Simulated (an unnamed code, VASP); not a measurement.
# Two plane-wave programs on Ta2AlF3

File INCAR:

```
PREC = Accurate
ENCUT = 520
EDIFF = 1E-6
ISMEAR = 0
SIGMA = 0.1
LREAL = False
LASPH = True
NELM = 100
ALGO = Normal
ISIF = 2
LWAVE = False
LCHARG = False
GGA = PE
NBANDS = 32
```

File KPOINTS:

```
regular mesh
0
Gamma
  6 6 6
```

Contents of POSCAR:

```
Ta2AlF3
1.0
    2.5480661600      1.4711266800      3.7462167300
   -2.5480661600      1.4711266800      3.7462167300
    0.0000000000     -2.9422533700      3.7462167300
Ta Al F
2 1 3
Direct
    0.8720504600      0.8720504600      0.8720504600
    0.1279495400      0.1279495400      0.1279495400
    0.5000000000      0.5000000000      0.5000000000
    0.5000000000      0.5000000000      0.0000000000
    0.0000000000      0.5000000000      0.5000000000
    0.5000000000      0.0000000000      0.5000000000
```

Input for the unnamed code:

```yaml
crystal:
  lattice:
    - [2.54806616, 1.47112668, 3.74621673]
    - [-2.54806616, 1.47112668, 3.74621673]
    - [0.0, -2.94225337, 3.74621673]
  atoms:
    - { symbol: Ta, position: [0.87205046, 0.87205046, 0.87205046] }
    - { symbol: Ta, position: [0.12794954, 0.12794954, 0.12794954] }
    - { symbol: Al, position: [0.5, 0.5, 0.5] }
    - { symbol: F, position: [0.5, 0.5, 0.0] }
    - { symbol: F, position: [0.0, 0.5, 0.5] }
    - { symbol: F, position: [0.5, 0.0, 0.5] }
basis:
  ecutwfc: 420
kpoints:
  mp_grid: { grid: [6, 6, 6] }
hamiltonian:
  xc: pbe
scf:
  occupations: { method: gaussian, width: 0.1 }
  lower_state_search: "off"
output:
  forces: true
  stress: true
  eigenvalues: true
```

Change from the starting cell: species swapped into the Ca2GePd3 type (R-3m, No. 166).

Alike in both runs: task single point; functional PBE; k mesh 6 × 6 × 6; occupations gaussian, width 0.1 eV; no spin polarisation.

|  | VASP | unnamed code |
| --- | --- | --- |
| version | VASP 6.6.1 | unnamed code |
| potentials or method | VASP PAW PBE potentials, release 64 (Ta_pv, Al, F) | scalar-relativistic, plane waves, PAW |
| plane-wave cutoff (eV) | 520 | 420 |
| valence electrons in the cell | 46 | 50 |

The unnamed code gave:

```
gap on the k mesh at the Fermi level (eV)                     : none
pressure (GPa)                                                : -6.5
traceless stress, the component that is largest in VASP (GPa) : 3.25
rms of the force components (eV/Å)                            : 0.298
```

Q: Estimate VASP's values.

A: gap on the k mesh at the Fermi level (eV): none; pressure (GPa): -6.7; traceless stress, the component that is largest in VASP (GPa): 3.19; rms of the force components (eV/Å): 0.293.

Atom by atom the forces differ by 0.004 eV/Å (rms over components). A gap of «none» marks a metal or a gap that the smearing closes. VASP's potentials hold 46 valence electrons a cell and the unnamed code's 50, so a difference there can come from the potentials and not from the codes.

Spin-orbit coupling is off throughout.

Cost of the runs:

|  | unnamed code | VASP |
| --- | --- | --- |
| wall time | 6.1 s | not given |
| run on | 1 thread | 1 core |
| processor | Intel Xeon at 2.7 GHz | Intel Xeon Platinum 8259CL (Skylake/Cascade Lake) |
| launch command | `dft run input.yaml --threads 1 --pin off --max-ram 2560MiB --backend cpu --events-out ev --progress --plain --runs-dir out` | `mpirun -np 1 vasp_std > vasp.out` |

Each time is that of a single run on a host shared with other jobs, which can slow it. A run may also have computed things that aren't shown. The unnamed code was a development build. These times show the scale of the cost.
